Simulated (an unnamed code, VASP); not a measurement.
**Two plane-wave programs on HgPd2Pt2**

```
Pd Pt Hg
1.0
     7.00381    0.00000    0.00000
     0.00000    7.00381    0.00000
     0.00000    0.00000    3.37095
Pd Pt Hg
4 4 2
Direct
  0.37450 0.87450 0.00000
  0.12550 0.37450 0.00000
  0.62550 0.12550 0.00000
  0.87450 0.62550 0.00000
  0.17600 0.67600 0.50000
  0.32400 0.17600 0.50000
  0.82400 0.32400 0.50000
  0.67600 0.82400 0.50000
  0.00000 0.00000 0.00000
  0.50000 0.50000 0.00000
```

Alike in both runs: task single point; functional r2SCAN; k mesh 3 × 3 × 5; no spin polarisation.

|  | VASP | unnamed code |
| --- | --- | --- |
| version | VASP 6.6.1 | unnamed code |
| potentials or method | VASP PAW PBE potentials, release 64 (Pd_sv_GW, Pt_sv_GW, Hg_sv_GW) | PAW plane waves |
| plane-wave cutoff (eV) | 690 | 500 |
| occupations | fermi-dirac, width 0.1 eV | fermi-dirac |
| valence electrons in the cell | 184 | 184 |

|  | VASP | unnamed code | unnamed code less VASP |
| --- | --- | --- | --- |
| gap on the k mesh at the Fermi level (eV) | none | none | - |
| pressure (GPa) | 5.3 | 5.5 | +0.18 |
| traceless stress, the component that is largest in VASP (GPa) | -3.24 | -3.24 | -0.005 |
| rms of the force components (eV/Å) | 0.407 | 0.408 | +0.0008 |

VASP's potentials were made for PBE, not for r2SCAN. Atom by atom the forces differ by 0.001 eV/Å (rms over components). A gap of «none» marks a metal or a gap that the smearing closes.

The k mesh is coarse, so the values compare programs but aren't converged. Neither program's run includes spin-orbit coupling.

Time and hardware:

|  | VASP | unnamed code |
| --- | --- | --- |
| wall time | not given | 7.7 s |
| run on | 1 core | 1 thread |
| processor | Intel Xeon Platinum 8375C (Ice Lake) | AMD EPYC 9R45 (Zen 5) |
| launch command | `mpirun -np 1 vasp_std > vasp.out` | `dft run input.yaml --threads 1 --pin off --max-ram 2560MiB --backend cpu --events-out ev --progress --plain --runs-dir out` |

Each run was timed once on a host shared with other jobs, which can slow it. A run may also have computed things that aren't shown. The unnamed code was a development build.
